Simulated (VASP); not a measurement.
Input of a VASP 6.6.1 run:

File INCAR:

```
  PREC = Accurate
  ENCUT = 520
  EDIFF = 1E-7
  ISMEAR = 0
  SIGMA = 0.02
  LREAL = F
  LASPH = T
  NELM = 80
  ALGO = Normal
  ISIF = 2
  LWAVE = F
  LCHARG = F
  GGA = PE
  NBANDS = 44
```

The input KPOINTS:

```
Automatic mesh
0
Gamma
  6 6 6
```

POSCAR

```
SiO2
1.0
    0.0000000000      4.8084189828      7.4795963922
    2.4017726877      0.0000000000      7.4795963922
    2.4017726877      4.8084189828      0.0000000000
Si O
4 8
Direct
    0.5634761090      0.5634761090      0.9365238910
    0.3134761090      0.3134761090      0.6865238910
    0.6865238910      0.6865238910      0.3134761090
    0.9365238910      0.9365238910      0.5634761090
    0.6250000000      0.1250000000      0.6250000000
    0.6250000000      0.6250000000      0.1250000000
    0.6250000000      0.6250000000      0.6250000000
    0.1250000000      0.6250000000      0.6250000000
    0.1892790621      0.8107209379      0.1892790621
    0.8107209379      0.1892790621      0.8107209379
    0.4392790621      0.0607209379      0.4392790621
    0.0607209379      0.4392790621      0.0607209379
```

Potentials or basis: VASP PAW PBE potentials, release 64 (Si, O).

The run is started by

```bash
$ cat potpaw_PBE.64/Si/POTCAR potpaw_PBE.64/O/POTCAR > POTCAR
$ mpirun -np 1 vasp_std > vasp.out
```

What does it give for the band gap on the k mesh?

5.42 eV.

What does it give for the largest force?

0.033 eV/Å.

Estimate the pressure.

-2.9 GPa.

Forces on the atoms (eV/Å):
```
Si   0.000  0.000  0.033
Si   0.000  0.000  0.033
Si   0.000  0.000 -0.033
Si   0.000  0.000 -0.033
O    0.000  0.000  0.000
O    0.000  0.000  0.000
O    0.000  0.000  0.000
O    0.000  0.000  0.000
O    0.000  0.001  0.000
O    0.000 -0.001  0.000
O    0.000  0.001  0.000
O    0.000 -0.001  0.000
```

A k mesh can miss the band edges.

Time and hardware: the PBE single point behind this (12 atoms in its input) needed 4.7 min on one MPI rank of Intel Xeon 6975P-C (Granite Rapids). The host was shared, so the time is rough.
